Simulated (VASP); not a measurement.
# V3Br (I4/mmm) in VASP: further runs

Runs on V3Br. Level: PBE. Tasks: single point, relaxation of cell and atoms.

Everything below comes from runs of VASP 6.6.1. Logs are shortened: lines on timing, memory, paths and dates and some standing lists are left out, and cuts for length are marked.

## (1) The cell of the first run

It takes space group I4/mmm (No. 139, tetragonal). Conventional cell: a = 3.549 Å, b = 3.549 Å, c = 9.122 Å, α = 90.00°, β = 90.00°, γ = 90.00°. V (site symmetry 4/mmm) has 4 Br at 2.51 Å and 8 V at 2.89 Å within 3.3 Å. V (site symmetry -4m2) has 8 V at 2.51 to 2.89 Å and 4 Br at 2.89 Å within 3.3 Å. Br (site symmetry 4/mmm) has 12 V at 2.51 to 2.89 Å within 3.3 Å.

## (2) Single point, PBE

The input, INCAR:

```
  PREC = Accurate
  ENCUT = 520
  EDIFF = 1E-6
  ISMEAR = 0
  SIGMA = 0.1
  LREAL = F
  LASPH = T
  NELM = 80
  ALGO = Normal
  ISIF = 2
  LWAVE = F
  LCHARG = T
  GGA = PE
  LELF = T
  LVHAR = T
  NBANDS = 31
```

The input, KPOINTS:

```
regular mesh
0
Gamma
  6 6 6
```

The input, POSCAR:

```
V3Br
1.0
   -1.7747149498      1.7747149498      4.5612294502
    1.7747149498     -1.7747149498      4.5612294502
    1.7747149498      1.7747149498     -4.5612294502
V Br
3 1
Direct
    0.5000000000      0.5000000000      0.0000000000
    0.2500000000      0.7500000000      0.5000000000
    0.7500000000      0.2500000000      0.5000000000
    0.0000000000      0.0000000000      0.0000000000
```

Potentials or basis: VASP PAW PBE potentials, release 64 (V_sv, Br).

Started as:

```sh
> cat potpaw_PBE.64/V_sv/POTCAR potpaw_PBE.64/Br/POTCAR > POTCAR
> mpirun -np 1 vasp_std > vasp.out
```

OUTCAR:

```text
PREC = Accurate
   ENCUT = 520
   EDIFF = 1E-6
   ISMEAR = 0
   LREAL = F
   LASPH = T
   NELM = 80
   ISIF = 2
   GGA = PE

 ion  position               nearest neighbor table
   1  0.500  0.500  0.000-   4 2.51   4 2.51   4 2.51   4 2.51   3 2.89   2 2.89   3 2.89   2 2.89
                             2 2.89   2 2.89   3 2.89   3 2.89
   2  0.250  0.750  0.500-   3 2.51   3 2.51   3 2.51   3 2.51   1 2.89   1 2.89   1 2.89   1 2.89

   3  0.750  0.250  0.500-   2 2.51   2 2.51   2 2.51   2 2.51   1 2.89   1 2.89   1 2.89   1 2.89

   4  0.000  0.000  0.000-   1 2.51   1 2.51   1 2.51   1 2.51

  LATTYP: Found a body centered tetragonal cell.
 ALAT       =     3.5494298996
 C/A-ratio  =     2.5701194723

  Lattice vectors:

 A1 = (  -1.7747149498,   1.7747149498,   4.5612294502)
 A2 = (   1.7747149498,  -1.7747149498,   4.5612294502)
 A3 = (   1.7747149498,   1.7747149498,  -4.5612294502)

Analysis of symmetry for initial positions (statically):
=====================================================================
 Subroutine PRICEL returns:
 Original cell was already a primitive cell.

 Routine SETGRP: Setting up the symmetry group for a
 body centered tetragonal supercell.

 Subroutine GETGRP returns: Found 16 space group operations
 (whereof 16 operations were pure point group operations)
 out of a pool of 16 trial point group operations.

The static configuration has the point symmetry D_4h.

Analysis of symmetry for dynamics (positions and initial velocities):
=====================================================================
 Subroutine PRICEL returns:
 Original cell was already a primitive cell.

 Routine SETGRP: Setting up the symmetry group for a
 body centered tetragonal supercell.

 Subroutine GETGRP returns: Found 16 space group operations
 (whereof 16 operations were pure point group operations)
 out of a pool of 16 trial point group operations.

The dynamic configuration has the point symmetry D_4h.

 Subroutine INISYM returns: Found 16 space group operations
 (whereof 16 operations are pure point group operations),
 and found     1 'primitive' translations

----------------------------------------------------------------------------------------

                                     Primitive cell

  volume of cell :      57.4644

  direct lattice vectors                    reciprocal lattice vectors
    -1.774714950  1.774714950  4.561229450     0.000000000  0.281735385  0.109619568
     1.774714950 -1.774714950  4.561229450     0.281735385  0.000000000  0.109619568
     1.774714950  1.774714950 -4.561229450     0.281735385  0.281735385  0.000000000

  length of vectors
     5.206154089  5.206154089  5.206154089     0.302309902  0.302309902  0.398434003

  position of ions in fractional coordinates (direct lattice)
     0.500000000  0.500000000  0.000000000
     0.250000000  0.750000000  0.500000000
     0.750000000  0.250000000  0.500000000
     0.000000000  0.000000000  0.000000000

  ion indices of the primitive-cell ions
   primitive index   ion index
                 1           1
                 2           2
                 3           3
                 4           4

----------------------------------------------------------------------------------------

 KPOINTS: regular mesh

Automatic generation of k-mesh.
 Grid dimensions read from file:
 generate k-points for:    6    6    6

 Generating k-lattice:

  Cartesian coordinates                     Fractional coordinates (reciprocal lattice)
     0.000000000  0.046955898  0.018269928     0.166666667 -0.000000000  0.000000000
     0.046955898  0.000000000  0.018269928    -0.000000000  0.166666667  0.000000000
     0.046955898  0.046955898  0.000000000     0.000000000  0.000000000  0.166666667

  Length of vectors
     0.050384984  0.050384984  0.066405667

  Shift w.r.t. Gamma in fractional coordinates (k-lattice)
     0.000000000  0.000000000  0.000000000

 Subroutine IBZKPT returns following result:
 ===========================================

 Found     30 irreducible k-points:

 Following reciprocal coordinates:
            Coordinates               Weight
  0.000000  0.000000  0.000000      1.000000
  0.166667  0.000000 -0.000000      8.000000
  0.333333  0.000000 -0.000000      8.000000
  0.500000  0.000000 -0.000000      4.000000
  0.166667  0.166667 -0.000000      8.000000
  0.333333  0.166667 -0.000000     16.000000
[... 16 lines left out ...]
 -0.333333 -0.333333  0.166667      8.000000
 -0.166667 -0.333333  0.166667      8.000000
 [... further k-points ...]
   k-points           NKPTS =     30   k-points in BZ     NKDIM =     30   number of bands    NBANDS=     31
   number of dos      NEDOS =    301   number of ions     NIONS =      4
   total plane-waves  NPLWV =  64000
   dimension x,y,z NGX =    40 NGY =   40 NGZ =   40
   dimension x,y,z NGXF=    80 NGYF=   80 NGZF=   80
   ions per type =               3   1
   NGX,Y,Z   is equivalent  to a cutoff of  12.77, 12.77, 12.77 a.u.
   NGXF,Y,Z  is equivalent  to a cutoff of  25.55, 25.55, 25.55 a.u.
 SYSTEM =  unknown system
   PREC   = accura    normal or accurate (medium, high low for compatibility)
   ISTART =      0    job   : 0-new  1-cont  2-samecut
   ICHARG =      2    charge: 1-file 2-atom 10-const
   ISPIN  =      1    spin polarized calculation?
   LNONCOLLINEAR =      F non collinear calculations
   LSORBIT =      F    spin-orbit coupling
   LASPH  =      T    aspherical Exc in radial PAW
   ENCUT  =  520.0 eV  38.22 Ry    6.18 a.u.   9.68  9.68  9.68*2*pi/ulx,y,z
   NELM   =     80;   NELMIN=  2; NELMDL= -5     # of ELM steps
   EDIFF  = 0.1E-05   stopping-criterion for ELM
   LREAL  =      F    real-space projection
   EDIFFG = 0.1E-04   stopping-criterion for IOM
   NSW    =      0    number of steps for IOM
   IBRION =     -1    ionic relax: 0-MD 1-quasi-New 2-CG
   NFREE  =      0    steps in history (QN), initial steepest desc. (CG)
   ISIF   =      2    stress and relaxation
   ISYM   =      2    0-nonsym 1-usesym 2-fastsym
   POTIM  = 0.5000    time-step for ionic-motion
   TEBEG  =    0.0;   TEEND  =   0.0 temperature during run
   PSTRESS=    0.0 pullay stress
   NELECT =      46.0000    total number of electrons
   NUPDOWN=      -1.0000    fix difference up-down
   EMIN   =  10.00;   EMAX   =-10.00  energy-range for DOS
   EFERMI =   0.00;   METHOD = LEGACY
   ISMEAR =     0;   SIGMA  =   0.10  broadening in eV -4-tet -1-fermi 0-gaus
   EFERMI_NEDOS =   21; number of points for ismear=-14 and -15
   IALGO  =     38    algorithm
   IMIX   =      4    mixing-type and parameters
     AMIX     =   0.40;   BMIX     =  1.00
     AMIX_MAG =   1.60;   BMIX_MAG =  1.00
  volume/ion in A,a.u.               =      14.37        96.95
  Fermi-wavevector in a.u.,A,eV,Ry     =   1.520061  2.872499 31.437431  2.310586
  Thomas-Fermi vector in A             =   2.628963
   LORBIT       =      0    0 simple, 1 ext, 2 COOP (PROOUT), +10 PAW based schemes
   GGA     = PE    functional components
   LHFCALC =     F    Hartree Fock is set to
   AEXX    =    0.0000 exact exchange contribution
   IVDW    =     0    specifies the selected vdW correction
   LEPSILON=     F    determine dielectric tensor
   LRPA    =     F    only Hartree local field effects (RPA)
 non-spin polarized calculation
 Gauss-broadening in eV      SIGMA  =   0.10
  energy-cutoff  :      520.00
  volume of cell :       57.46
 maximum number of plane-waves:      1573
   NGX = 19   NGY = 19   NGZ = 19

 number of electron      46.0000006 magnetization

 Free energy of the ion-electron system (eV)
  ---------------------------------------------------
  ext. energy  EPLUGINS =         0.00000000
  ---------------------------------------------------
  free energy    TOTEN  =       -26.22362451 eV

  energy without entropy =      -26.20077377  energy(sigma->0) =      -26.21219914

 E-fermi :  10.3677     XC(G=0): -12.4528

 val. band max:       10.3538320440   @ k =  -0.3333   0.5000   0.3333
 cond. band min:      10.3737343085   @ k =  -0.1667  -0.3333   0.1667
 fundamental gap:      0.0199022645
 Fermi energy:        10.3676612428

 k-point     1 :       0.0000    0.0000    0.0000
  band No.  band energies     occupation
      1     -53.8851      2.00000
      2     -53.6597      2.00000
      3     -53.4223      2.00000
      4     -27.9148      2.00000
      5     -27.9148      2.00000
      6     -27.7577      2.00000
[... 23 lines left out ...]
     30      12.2803      0.00000
     31      13.4606      0.00000

 k-point     2 :       0.1667    0.0000   -0.0000
  band No.  band energies     occupation
      1     -53.8832      2.00000
      2     -53.6447      2.00000
      3     -53.4385      2.00000
      4     -27.9307      2.00000
      5     -27.9147      2.00000
      6     -27.7477      2.00000
[... 23 lines left out ...]
     30      12.4015      0.00000
     31      13.1877      0.00000

 k-point     3 :       0.3333    0.0000   -0.0000
  band No.  band energies     occupation
      1     -53.8799      2.00000
      2     -53.6023      2.00000
      3     -53.4826      2.00000
      4     -27.9616      2.00000
      5     -27.9131      2.00000
      6     -27.6824      2.00000
[... 23 lines left out ...]
     30      12.4584      0.00000
     31      12.5448      0.00000

 k-point     4 :       0.5000    0.0000   -0.0000
  band No.  band energies     occupation
      1     -53.8784      2.00000
      2     -53.5433      2.00000
      3     -53.5424      2.00000
      4     -27.9769      2.00000
      5     -27.9119      2.00000
      6     -27.6188      2.00000
[... 635 lines left out ...]
     30      12.3868      0.00000
     31      12.4437      0.00000

 k-point    23 :      -0.3333   -0.3333    0.1667
  band No.  band energies     occupation
      1     -53.8795      2.00000
      2     -53.6337      2.00000
      3     -53.4523      2.00000
      4     -27.9494      2.00000
      5     -27.9312      2.00000
      6     -27.7680      2.00000
[... 23 lines left out ...]
     30      12.4584      0.00000
     31      12.9133      0.00000

 k-point    24 :      -0.1667   -0.3333    0.1667
  band No.  band energies     occupation
      1     -53.8813      2.00000
      2     -53.6466      2.00000
      3     -53.4385      2.00000
      4     -27.9391      2.00000
      5     -27.9227      2.00000
      6     -27.7162      2.00000
[... 23 lines left out ...]
     30      12.4158      0.00000
     31      13.1848      0.00000

 [... further k-points ...]

------------------------ aborting loop because EDIFF is reached ----------------------------------------

  FORCE on cell =-STRESS in cart. coord.  units (eV):
  Direction    XX          YY          ZZ          XY          YZ          ZX
  --------------------------------------------------------------------------------------
  -------------------------------------------------------------------------------------
  Total        0.1009797      0.1009797      0.0419747      0.0000000      0.0000000      0.0000000
  in kB        2.8154348      2.8154348      1.1703056      0.0000000      0.0000000      0.0000000
  external PRESSURE =       2.2670584 kB  Pullay stress =       0.0000000 kB

 VOLUME and BASIS-vectors are now :
 -----------------------------------------------------------------------------
  energy-cutoff  :      520.00
  volume of cell :       57.46
      direct lattice vectors                 reciprocal lattice vectors
    -1.774714950  1.774714950  4.561229450     0.000000000  0.281735385  0.109619568
     1.774714950 -1.774714950  4.561229450     0.281735385  0.000000000  0.109619568
     1.774714950  1.774714950 -4.561229450     0.281735385  0.281735385  0.000000000

 POSITION                                       TOTAL-FORCE (eV/Angst)
 -----------------------------------------------------------------------------------
      0.00000      0.00000      4.56123        -0.000000      0.000000      0.000000
      1.77471     -0.00000      2.28061         0.000000     -0.000000     -0.000000
     -0.00000      1.77471      2.28061        -0.000000     -0.000000      0.000000
      0.00000      0.00000      0.00000        -0.000000      0.000000      0.000000
 -----------------------------------------------------------------------------------
    total drift:                               -0.000000     -0.000000      0.000000

  FREE ENERGIE OF THE ION-ELECTRON SYSTEM (eV)
  ---------------------------------------------------
  free  energy   TOTEN  =       -26.2236245132 eV

  energy  without entropy=      -26.2007737689  energy(sigma->0) =      -26.21219914
```

Wall time 2.2 min (1 thread of Intel Xeon Platinum 8259CL at 2.50GHz (Skylake/Cascade Lake), shared host); peak memory 0.26 GiB.

What came out:

| Property | Result |
| --- | --- |
| Free energy | -26.2236 eV |
| Pressure | 0.2 GPa |
| Band gap on the k mesh | zero (bands 23 and 24 overlap by 0.89 eV) |

Stress tensor (GPa, compression positive):
```
0.28 0.00 0.00
0.00 0.28 0.00
0.00 0.00 0.12
```

Levels at points of the mesh, in eV from the Fermi level:
```
           k point  band 21  band 22  band 23  band 24  band 25  band 26
(0.00, 0.00, 0.00)    -1.11    -0.40    -0.37    -0.37     0.18     0.18
(0.50, 0.00, 0.00)    -0.34     0.03     0.11     0.13     0.17     0.50
(0.50, 0.50, 0.00)    -1.17    -0.95     0.15     0.56     0.69     0.98
(0.50, 0.50, 0.50)    -2.10    -1.89    -0.68     0.10     1.05     1.80
```

Caveat: the run has no spin polarisation.

## (3) Relaxation of cell and atoms, PBE

This run uses another cell than the first one, of 17.16 Å³/atom.

The input, INCAR:

```
SYSTEM = V3Br
PREC = Accurate ; ENCUT = 600
EDIFF = 1E-6 ; ISMEAR = 0
SIGMA = 0.1 ; LREAL = .FALSE.
LASPH = .TRUE. ; NELM = 100
ALGO = Normal ; ISIF = 3
LWAVE = .FALSE. ; LCHARG = .FALSE.
GGA = PE ; IBRION = 2
NSW = 90 ; EDIFFG = -0.04
```

The input, KPOINTS:

```
Automatic mesh
0
G
  6 6 6
  0 0 0
```

The input, POSCAR:

```
V3Br
1.0
   -1.9731619123      1.9731619123      4.4075824535
    1.9731619123     -1.9731619123      4.4075824535
    1.9731619123      1.9731619123     -4.4075824535
V Br
3 1
Direct
    0.5000000000      0.5000000000      0.0000000000
    0.2500000000      0.7500000000      0.5000000000
    0.7500000000      0.2500000000      0.5000000000
    0.0000000000      0.0000000000      0.0000000000
```

Potentials or basis: VASP PAW PBE potentials, release 64 (V_sv, Br).

Started as:

```sh
> cat potpaw_PBE.64/V_sv/POTCAR potpaw_PBE.64/Br/POTCAR > POTCAR
> mpirun -np 1 vasp_std > vasp.out
```

It took 22 min on 1 thread of Intel Xeon Platinum 8259CL at 2.50GHz (Skylake/Cascade Lake), shared host; peak memory 0.31 GiB.

Results (log left out):

```
Free energy                           : -26.2314 eV
Relaxed volume                        : 14.39 Å³/atom
Relaxed cell                          : a = 5.204 Å, b = 5.204 Å, c = 5.204 Å, α = 140.08°, β = 140.08°, γ = 57.74°
Space group after relaxing (to 0.1 Å) : I4/mmm (No. 139)
Energy gained by relaxing             : 185.1 meV/atom
Ionic steps                           : 12
Pressure after relaxing               : -0.1 GPa
Band gap on the k mesh                : zero (bands 23 and 24 overlap by 0.89 eV)
```

Stress tensor (GPa, compression positive):
```
-0.10  0.00  0.00
 0.00 -0.10  0.00
 0.00  0.00  0.01
```

The path:
| step | energy change (eV) | largest force (eV/Å) | pressure (GPa) | volume (Å³) |
| --- | --- | --- | --- | --- |
| 1 | 0.0000 | 0.0000 | -15.01 | 68.64 |
| 2 | -0.5477 | 0.0000 | 8.94 | 53.87 |
| 3 | -0.6338 | 0.0000 | 0.38 | 57.24 |
| 4 | -0.6700 | 0.0000 | 0.49 | 57.11 |
| 5 | -0.7288 | 0.0000 | 1.99 | 56.57 |
| 6 | -0.3003 | 0.0000 | 12.14 | 54.89 |
| 7 | -0.7311 | 0.0000 | 2.27 | 56.49 |
| 8 | -0.7313 | 0.0000 | 2.61 | 56.40 |
| 9 | -0.7155 | 0.0000 | -3.33 | 59.29 |
| 10 | -0.7397 | 0.0000 | 0.24 | 57.47 |
| 11 | -0.7397 | 0.0000 | 0.30 | 57.44 |
| 12 | -0.7404 | 0.0000 | -0.06 | 57.55 |

Final structure:
```
CELL_PARAMETERS angstrom
-1.77676 1.77676 4.55755
1.77676 -1.77676 4.55755
1.77676 1.77676 -4.55755
ATOMIC_POSITIONS crystal
V 0.50000 0.50000 0.00000
V 0.25000 0.75000 0.50000
V 0.75000 0.25000 0.50000
Br 0.00000 0.00000 0.00000
```

Levels at points of the mesh, in eV from the Fermi level:
```
           k point  band 20  band 21  band 22  band 23  band 24  band 25  band 26  band 27
(0.00, 0.00, 0.00)    -2.10    -1.11    -0.39    -0.37    -0.37     0.19     1.01     1.12
(0.50, 0.00, 0.00)    -0.86    -0.33     0.02     0.11     0.13     0.17     0.50     1.10
(0.50, 0.50, 0.00)    -1.26    -1.16    -0.94     0.15     0.55     0.68     0.98     1.31
(0.50, 0.50, 0.50)    -2.10    -2.10    -1.88    -0.68     0.11     1.03     1.90     1.90
```

Caveat: the volume moved by over 15 % at a fixed basis, so the end points are rough; the run has no spin polarisation.
